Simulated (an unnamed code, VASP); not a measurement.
**Two plane-wave programs on WBr4Cl2**

```xyz
7
Lattice="4.6243 -7.0473 0.0000 4.6243 7.0473 0.0000 0.0000 0.0000 3.5691" Properties=species:S:1:pos:R:3 pbc="T T T"
W     0.0000    0.0000    0.0000
Br    7.3827    0.0000    1.7846
Br    1.8660    0.0000    1.7846
Br    4.6243   -4.6517    0.0000
Br    4.6243    4.6517    0.0000
Cl    2.3122   -3.5236    1.7846
Cl    2.3122    3.5236    1.7846
```

Change from the starting cell: species swapped into the Li2MnBr4 type (Cmmm, No. 65).

Alike in both runs: functional PBE; k mesh 2 × 2 × 3; occupations gaussian, width 0.15 eV; no spin polarisation.

The unnamed code relaxed the structure, and its values are those at the end. VASP's run is a single point on that final structure, the one shown.

```csv
,VASP,unnamed code
version,VASP 6.6.1,unnamed code
potentials or method,"VASP PAW PBE potentials, release 64 (W_sv, Br, Cl)","scalar-relativistic, plane waves, PAW"
plane-wave cutoff (eV),520,420
valence electrons in the cell,56,56
```

|  | VASP | unnamed code | unnamed code less VASP |
| --- | --- | --- | --- |
| gap on the k mesh at the Fermi level (eV) | none | none | - |
| pressure (GPa) | 0.1 | 0.0 | -0.03 |
| rms of the force components (eV/Å) | 0.016 | 0.024 | +0.0081 |

A gap of «none» marks a metal or a gap that the smearing closes. The functional is the same, so the differences come from potentials, cutoffs and numerics.

The k mesh is coarse, so the values compare programs but aren't converged. Spin-orbit coupling is off throughout.

How long it took:

- unnamed code: 43 s of wall time on 1 thread of an Arm Neoverse V1, started by `dft run input.yaml --threads 1 --pin off --max-ram 2560MiB --backend cpu --events-out ev --progress --plain --runs-dir out`.

Each run was timed once on a host shared with other jobs, which can slow it. The unnamed code's time covers its whole relaxation, of 10 steps. The unnamed code was a development build. These times show the scale of the cost.
